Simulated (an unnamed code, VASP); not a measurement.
# Two plane-wave programs on Sn3Se

```xyz
4
Lattice="4.7527 0.0000 0.0000 0.0000 4.7527 -0.0475 0.0000 -0.0475 4.7527" Properties=species:S:1:pos:R:3 pbc="T T T"
Sn    0.0000    2.3526    2.3526
Sn    2.3764   -0.0238    2.3764
Sn    2.3764    2.3764   -0.0238
Se    0.0000    0.0000    0.0000
```

Change from the starting cell: strain -0.0200 x Voigt [0, 0, 0, 1, 0, 0], atoms carried along.

Alike in both runs: task single point; functional PBE; k mesh 10 × 10 × 10; occupations gaussian, width 0.15 eV; no spin polarisation.

|  | VASP | unnamed code |
| --- | --- | --- |
| version | VASP 6.6.1 | unnamed code |
| potentials or method | VASP PAW PBE potentials, release 64 (Sn_d, Se) | scalar-relativistic, plane waves, PAW |
| plane-wave cutoff (eV) | 520 | 420 |
| valence electrons in the cell | 48 | 58 |

|  | VASP | unnamed code | unnamed code less VASP |
| --- | --- | --- | --- |
| gap on the k mesh at the Fermi level (eV) | none | none | - |
| pressure (GPa) | 0.0 | 0.0 | +0.04 |

A gap of «none» marks a metal or a gap that the smearing closes. VASP's potentials hold 48 valence electrons a cell and the unnamed code's 58, so a difference there can come from the potentials and not from the codes.

Time and hardware:

- unnamed code: 33 s of wall time on 1 thread of an Intel Xeon Platinum 8259CL (Skylake/Cascade Lake), started by `dft run input.yaml --threads 1 --pin off --max-ram 2560MiB --backend cpu --events-out ev --progress --plain --runs-dir out`.

Each time is that of a single run on a host shared with other jobs, which can slow it. A run may also have computed things that aren't shown. The unnamed code was a development build. These times show the scale of the cost.
